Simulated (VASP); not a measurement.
Runs of VASP 6.6.1 on Se. The structure is that of space group Pm-3m (No. 221), or close to it. The cells are those of the table. This isn't the form of Se at room conditions, which is trigonal, of chains.

| cell | gap on the mesh (eV) | pressure (GPa) |
| --- | --- | --- |
| a = 2.753 Å, 1 atom | none | (a) |
| a = 2.811 Å, 1 atom | none | -3.4 |
| a = 2.838 Å, 1 atom | none | -5.4 |
| a = 2.866 Å, 1 atom | none | -7.0 |

Alike in all rows: task single point; level LDA; potentials or basis VASP PAW LDA potentials, release 64 (Se); no spin polarisation; k mesh 15 × 15 × 15; cutoff (eV) 500; smearing fermi-dirac 0.02 eV.

**Question.** Estimate the missing entries.

**Answer.** (a) 1.6.

Caveats: the cell stands under tension (at least some runs).

A k mesh can miss the band edges, and the runs leave out spin-orbit coupling on Se.

A gap of «none» marks levels without a gap at the run's occupations.

Timing: 4 timed runs behind this (LDA single point) took 9.4 to 17 s of wall time each, on one MPI rank of Intel Xeon 8481C. Launch command: `mpirun -np 1 vasp_std > vasp.out`. The hosts were shared with other jobs.
